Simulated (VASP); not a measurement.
# SiO2 (P4_2/mnm) in VASP: single point with PBE0

Aim: the single point of SiO2 with PBE0.

All numbers are computed with VASP 6.6.1; they aren't measurements. Logs are shortened: lines on timing, memory, paths and dates and some standing lists are left out, and cuts for length are marked.

## (1) The cell of the first run

The structure is tetragonal, space group P4_2/mnm (No. 136). Conventional cell: a = 4.233 Å, b = 4.233 Å, c = 2.693 Å, α = 90.00°, β = 90.00°, γ = 90.00°. Si (site symmetry mmm) has 6 O at 1.78 to 1.84 Å within 2.4 Å. O (site symmetry m2m) has 3 Si at 1.78 to 1.84 Å and 1 O at 2.31 Å within 2.4 Å.

## (2) Single point, PBE0

POSCAR

```
SiO2
1.0
    4.2331690000      0.0000000000      0.0000000000
    0.0000000000      4.2331690000      0.0000000000
    0.0000000000      0.0000000000      2.6934950000
Si O
2 4
Direct
    0.0000000000      0.0000000000      0.0000000000
    0.5000000000      0.5000000000      0.5000000000
    0.8068390000      0.1931610000      0.5000000000
    0.3068390000      0.3068390000      0.0000000000
    0.1931610000      0.8068390000      0.5000000000
    0.6931610000      0.6931610000      0.0000000000
```

INCAR.step1

```
SYSTEM = SiO2
PREC     = Accurate       ! precision mode
ENCUT    = 520            ! plane-wave cutoff, eV
EDIFF    = 1E-5           ! SCF threshold, eV
ISMEAR   = 0              ! smearing method
SIGMA    = 0.01           ! smearing width, eV
LREAL    = .FALSE.        ! projectors in reciprocal space
LASPH    = .TRUE.         ! aspherical terms in the spheres
NELM     = 120            ! most SCF steps
ALGO     = Normal         ! electronic algorithm
ISIF     = 2              ! what is computed and relaxed
LWAVE    = .TRUE.         ! write WAVECAR
LCHARG   = .FALSE.        ! write CHGCAR
GGA      = PE             ! functional
NBANDS   = 25             ! bands
GGA_COMPAT= .FALSE.      
KPAR     = 4
```

INCAR.step2

```
SYSTEM = SiO2
PREC     = Accurate       ! precision mode
ENCUT    = 520            ! plane-wave cutoff, eV
EDIFF    = 1E-6           ! SCF threshold, eV
ISMEAR   = 0              ! smearing method
SIGMA    = 0.01           ! smearing width, eV
LREAL    = .FALSE.        ! projectors in reciprocal space
LASPH    = .TRUE.         ! aspherical terms in the spheres
NELM     = 120            ! most SCF steps
ALGO     = Normal         ! electronic algorithm
ISIF     = 2              ! what is computed and relaxed
LWAVE    = .FALSE.        ! write WAVECAR
LCHARG   = .FALSE.        ! write CHGCAR
GGA      = PE             ! functional
LHFCALC  = .TRUE.         ! exact exchange
AEXX     = 0.25           ! exact-exchange fraction
PRECFOCK = Normal       
ISTART   = 1            
NBANDS   = 25             ! bands
GGA_COMPAT= .FALSE.      
KPAR     = 4
```

KPOINTS

```
regular mesh
0
G
  4 4 6
  0 0 0
```

Potentials or basis: VASP PAW PBE potentials, release 64 (Si, O).

Launch:

```bash
> cat potpaw_PBE.64/Si/POTCAR potpaw_PBE.64/O/POTCAR > POTCAR
> cp INCAR.step1 INCAR
> mpirun -np 4 vasp_std > vasp.out
> cp INCAR.step2 INCAR
> mpirun -np 4 vasp_std > vasp.out
```

OUTCAR:

```text
SYSTEM = SiO2
   PREC = Accurate
   ENCUT = 520
   EDIFF = 1E-6
   ISMEAR = 0
   LREAL = .FALSE.
   LASPH = .TRUE.
   NELM = 120
   ISIF = 2
   GGA = PE
   LHFCALC = .TRUE.
   AEXX = 0.25
   PRECFOCK = Normal
   ISTART = 1

 ion  position               nearest neighbor table
   1  0.000  0.000  0.000-   3 1.78   5 1.78   3 1.78   5 1.78   4 1.84   6 1.84
   2  0.500  0.500  0.500-   4 1.78   6 1.78   4 1.78   6 1.78   5 1.84   3 1.84
   3  0.807  0.193  0.500-   1 1.78   1 1.78   2 1.84
   4  0.307  0.307  0.000-   2 1.78   2 1.78   1 1.84
   5  0.193  0.807  0.500-   1 1.78   1 1.78   2 1.84
   6  0.693  0.693  0.000-   2 1.78   2 1.78   1 1.84

  LATTYP: Found a simple tetragonal cell.
 ALAT       =     4.2331690000
 C/A-ratio  =     0.6362833612

  Lattice vectors:

 A1 = (   4.2331690000,   0.0000000000,   0.0000000000)
 A2 = (   0.0000000000,   4.2331690000,   0.0000000000)
 A3 = (   0.0000000000,   0.0000000000,   2.6934950000)

Analysis of symmetry for initial positions (statically):
=====================================================================
 Subroutine PRICEL returns:
 Original cell was already a primitive cell.

 Routine SETGRP: Setting up the symmetry group for a
 simple tetragonal supercell.

 Subroutine GETGRP returns: Found 16 space group operations
 (whereof  8 operations were pure point group operations)
 out of a pool of 16 trial point group operations.

The static configuration has the point symmetry D_2h.
 The point group associated with its full space group is D_4h.

Analysis of symmetry for dynamics (positions and initial velocities):
=====================================================================
 Subroutine PRICEL returns:
 Original cell was already a primitive cell.

 Routine SETGRP: Setting up the symmetry group for a
 simple tetragonal supercell.

 Subroutine GETGRP returns: Found 16 space group operations
 (whereof  8 operations were pure point group operations)
 out of a pool of 16 trial point group operations.

The dynamic configuration has the point symmetry D_2h.
 The point group associated with its full space group is D_4h.

 Subroutine INISYM returns: Found 16 space group operations
 (whereof  8 operations are pure point group operations),
 and found     1 'primitive' translations

----------------------------------------------------------------------------------------

                                     Primitive cell

  volume of cell :      48.2667

  direct lattice vectors                    reciprocal lattice vectors
     4.233169000  0.000000000  0.000000000     0.236229643  0.000000000  0.000000000
     0.000000000  4.233169000  0.000000000     0.000000000  0.236229643  0.000000000
     0.000000000  0.000000000  2.693495000     0.000000000  0.000000000  0.371264844

  length of vectors
     4.233169000  4.233169000  2.693495000     0.236229643  0.236229643  0.371264844

  position of ions in fractional coordinates (direct lattice)
     0.000000000  0.000000000  0.000000000
     0.500000000  0.500000000  0.500000000
     0.806839000  0.193161000  0.500000000
     0.306839000  0.306839000  0.000000000
     0.193161000  0.806839000  0.500000000
     0.693161000  0.693161000  0.000000000

  ion indices of the primitive-cell ions
   primitive index   ion index
                 1           1
                 2           2
                 3           3
                 4           4
                 5           5
                 6           6

----------------------------------------------------------------------------------------

 KPOINTS: regular mesh

Automatic generation of k-mesh.
 Grid dimensions read from file:
 generate k-points for:    4    4    6

 Generating k-lattice:

  Cartesian coordinates                     Fractional coordinates (reciprocal lattice)
     0.059057411  0.000000000  0.000000000     0.250000000  0.000000000  0.000000000
     0.000000000  0.059057411  0.000000000     0.000000000  0.250000000  0.000000000
     0.000000000  0.000000000  0.061877474     0.000000000  0.000000000  0.166666667

  Length of vectors
     0.059057411  0.059057411  0.061877474

  Shift w.r.t. Gamma in fractional coordinates (k-lattice)
     0.000000000  0.000000000  0.000000000

 Subroutine IBZKPT returns following result:
 ===========================================

 Found     24 irreducible k-points:

 Following reciprocal coordinates:
            Coordinates               Weight
  0.000000  0.000000  0.000000      1.000000
  0.250000  0.000000  0.000000      4.000000
  0.500000  0.000000  0.000000      2.000000
  0.250000  0.250000  0.000000      4.000000
  0.500000  0.250000  0.000000      4.000000
  0.500000  0.500000  0.000000      1.000000
[... 16 lines left out ...]
  0.500000  0.250000  0.500000      4.000000
  0.500000  0.500000  0.500000      1.000000
   k-points           NKPTS =     24   k-points in BZ     NKDIM =     96   number of bands    NBANDS=     25
   number of dos      NEDOS =    301   number of ions     NIONS =      6
   total plane-waves  NPLWV =  20480
   dimension x,y,z NGX =    32 NGY =   32 NGZ =   20
   dimension x,y,z NGXF=    64 NGYF=   64 NGZF=   40
   ions per type =               2   4
   NGX,Y,Z   is equivalent  to a cutoff of  12.57, 12.57, 12.34 a.u.
   NGXF,Y,Z  is equivalent  to a cutoff of  25.13, 25.13, 24.69 a.u.
 SYSTEM =  SiO2
   PREC   = accura    normal or accurate (medium, high low for compatibility)
   ISTART =      1    job   : 0-new  1-cont  2-samecut
   ICHARG =      0    charge: 1-file 2-atom 10-const
   ISPIN  =      1    spin polarized calculation?
   LNONCOLLINEAR =      F non collinear calculations
   LSORBIT =      F    spin-orbit coupling
   LASPH  =      T    aspherical Exc in radial PAW
   ENCUT  =  520.0 eV  38.22 Ry    6.18 a.u.   7.87  7.87  5.01*2*pi/ulx,y,z
   NELM   =    120;   NELMIN=  2; NELMDL=  0     # of ELM steps
   EDIFF  = 0.1E-05   stopping-criterion for ELM
   LREAL  =      F    real-space projection
   EDIFFG = 0.1E-04   stopping-criterion for IOM
   NSW    =      0    number of steps for IOM
   IBRION =     -1    ionic relax: 0-MD 1-quasi-New 2-CG
   NFREE  =      0    steps in history (QN), initial steepest desc. (CG)
   ISIF   =      2    stress and relaxation
   ISYM   =      3    0-nonsym 1-usesym 2-fastsym
   POTIM  = 0.5000    time-step for ionic-motion
   TEBEG  =    0.0;   TEEND  =   0.0 temperature during run
   PSTRESS=    0.0 pullay stress
   NELECT =      32.0000    total number of electrons
   NUPDOWN=      -1.0000    fix difference up-down
   EMIN   =  10.00;   EMAX   =-10.00  energy-range for DOS
   EFERMI =   0.00;   METHOD = LEGACY
   ISMEAR =     0;   SIGMA  =   0.01  broadening in eV -4-tet -1-fermi 0-gaus
   EFERMI_NEDOS =   21; number of points for ismear=-14 and -15
   IALGO  =     38    algorithm
   IMIX   =      1    mixing-type and parameters
     AMIX     =   0.40;   BMIX     =  1.00
     AMIX_MAG =   1.60;   BMIX_MAG =  1.00
  volume/ion in A,a.u.               =       8.04        54.29
  Fermi-wavevector in a.u.,A,eV,Ry     =   1.427499  2.697581 27.725303  2.037752
  Thomas-Fermi vector in A             =   2.547662
   LORBIT       =      0    0 simple, 1 ext, 2 COOP (PROOUT), +10 PAW based schemes
   GGA     = PE    functional components
   LHFCALC =     T    Hartree Fock is set to
   PRECFOCK=normal    Normal, Fast or Accurate (Low or Medium for compatibility)
   ENCUT4O =  -1.0   cutoff for four orbital integrals eV
   NKREDX  =     1    reduce k-point grid by
   NKREDY  =     1    reduce k-point grid by
   NKREDZ  =     1    reduce k-point grid by
   AEXX    =    0.2500 exact exchange contribution
   HFSCREEN=    0.0000 screening length (either q_TF or 0.3 A-1)
   HFSCREENC=   0.0000 screening length for correlation (either q_TF or 0.3 A-1)
   ENCUTFOCK=  -1.0 apply spherical cutoff to Coloumb kernel
   IVDW    =     0    specifies the selected vdW correction
   LEPSILON=     F    determine dielectric tensor
   LRPA    =     F    only Hartree local field effects (RPA)
 non-spin polarized calculation
 Gauss-broadening in eV      SIGMA  =   0.01
  energy-cutoff  :      520.00
  volume of cell :       48.27
 maximum number of plane-waves:      1336
 NGX is ok and might be reduce to    32

 number of electron      31.9999991 magnetization

 Free energy of the ion-electron system (eV)
  ---------------------------------------------------
  ext. energy  EPLUGINS =         0.00000000
  ---------------------------------------------------
  free energy    TOTEN  =       -60.46480544 eV

  energy without entropy =      -60.46480544  energy(sigma->0) =      -60.46480544

 E-fermi :   6.0080     XC(G=0):  -9.4848

 val. band max:        5.9450952506   @ k =   0.0000   0.0000   0.0000
 cond. band min:      13.8092777556   @ k =   0.0000   0.0000   0.0000
 fundamental gap:      7.8641825050
 Fermi energy:         6.0080050884

 k-point     1 :       0.0000    0.0000    0.0000
  band No.  band energies     occupation
      1     -17.9043      2.00000
      2     -14.2685      2.00000
      3     -14.2685      2.00000
      4     -14.0562      2.00000
      5      -5.1912      2.00000
      6      -0.5326      2.00000
[... 17 lines left out ...]
     24      23.0445      0.00000
     25      24.7581      0.00000

 k-point     2 :       0.2500    0.0000    0.0000
  band No.  band energies     occupation
      1     -17.5760      2.00000
      2     -15.3635      2.00000
      3     -14.1122      2.00000
      4     -13.6181      2.00000
      5      -4.7258      2.00000
      6      -1.8753      2.00000
[... 17 lines left out ...]
     24      22.2764      0.00000
     25      24.2124      0.00000

 k-point     3 :       0.5000    0.0000    0.0000
  band No.  band energies     occupation
      1     -16.6539      2.00000
      2     -16.6539      2.00000
      3     -13.7664      2.00000
      4     -13.7664      2.00000
      5      -3.5357      2.00000
      6      -3.5357      2.00000
[... 552 lines left out ...]
 k-point    23 :       0.5000    0.2500    0.5000
  band No.  band energies     occupation
      1     -14.9136      2.00000
      2     -14.9136      2.00000
      3     -13.6971      2.00000
      4     -13.6971      2.00000
      5      -4.5422      2.00000
      6      -4.5422      2.00000
[... 17 lines left out ...]
     24      22.4381      0.00000
     25      24.4220      0.00000

 k-point    24 :       0.5000    0.5000    0.5000
  band No.  band energies     occupation
      1     -14.8783      2.00000
      2     -14.8783      2.00000
      3     -13.6721      2.00000
      4     -13.6721      2.00000
      5      -5.0544      2.00000
      6      -5.0544      2.00000
[... 17 lines left out ...]
     24      22.8492      0.00000
     25      24.7164      0.00000

------------------------ aborting loop because EDIFF is reached ----------------------------------------

  FORCE on cell =-STRESS in cart. coord.  units (eV):
  Direction    XX          YY          ZZ          XY          YZ          ZX
  --------------------------------------------------------------------------------------
  -------------------------------------------------------------------------------------
  Total       -3.2446730     -3.2446730     -3.9244729      0.0000000      0.0000000      0.0000000
  in kB     -107.7045708   -107.7045708   -130.2700356      0.0000000      0.0000000      0.0000000
  external PRESSURE =    -115.2263924 kB  Pullay stress =       0.0000000 kB

 VOLUME and BASIS-vectors are now :
 -----------------------------------------------------------------------------
  energy-cutoff  :      520.00
  volume of cell :       48.27
      direct lattice vectors                 reciprocal lattice vectors
     4.233169000  0.000000000  0.000000000     0.236229643  0.000000000  0.000000000
     0.000000000  4.233169000  0.000000000     0.000000000  0.236229643  0.000000000
     0.000000000  0.000000000  2.693495000     0.000000000  0.000000000  0.371264844

 POSITION                                       TOTAL-FORCE (eV/Angst)
 -----------------------------------------------------------------------------------
      0.00000      0.00000      0.00000        -0.000000      0.000000     -0.000000
      2.11658      2.11658      1.34675        -0.000000      0.000000     -0.000000
      3.41549      0.81768      1.34675         0.105140     -0.105140      0.000000
      1.29890      1.29890      0.00000         0.105140      0.105140      0.000000
      0.81768      3.41549      1.34675        -0.105140      0.105140      0.000000
      2.93427      2.93427      0.00000        -0.105140     -0.105140     -0.000000
 -----------------------------------------------------------------------------------
    total drift:                               -0.000002     -0.000001     -0.000000

  FREE ENERGIE OF THE ION-ELECTRON SYSTEM (eV)
  ---------------------------------------------------
  free  energy   TOTEN  =       -60.4648054380 eV

  energy  without entropy=      -60.4648054380  energy(sigma->0) =      -60.46480544
```

Run time: 34 min. Hardware: 4 MPI ranks of Oxide Virtual Turin-like, shared host; peak memory 0.17 GiB.

What came out:

```
Free energy            : -60.4648 eV
Pressure               : -11.5 GPa
Largest force          : 0.149 eV/Å
Band gap on the k mesh : 7.86 eV
```

Forces on the atoms (eV/Å):
```
Si   0.000  0.000  0.000
Si   0.000  0.000  0.000
O    0.105 -0.105  0.000
O    0.105  0.105  0.000
O   -0.105  0.105  0.000
O   -0.105 -0.105  0.000
```

Stress tensor (GPa, compression positive):
```
-10.77   0.00   0.00
  0.00 -10.77   0.00
  0.00   0.00 -13.03
```

Levels at points of the mesh, in eV from the valence-band top:
```
           k point  band 14  band 15  band 16  band 17  band 18  band 19
(0.00, 0.00, 0.00)    -0.78    -0.78     0.00     7.86     9.40    11.14
(0.50, 0.00, 0.00)    -2.51    -1.05    -1.05    10.25    10.25    11.76
(0.50, 0.50, 0.00)    -2.58    -2.31    -2.31     9.96     9.96    12.74
(0.00, 0.00, 0.50)    -3.06    -2.72    -2.72    11.72    11.72    15.43
(0.50, 0.00, 0.50)    -2.19    -1.76    -1.76    11.45    11.45    12.43
(0.50, 0.50, 0.50)    -1.77    -1.58    -1.58     9.72     9.72    13.66
```

Caveat: the cell stands under tension; the PAW data sets were made with another functional, which shifts forces and pressure a little.
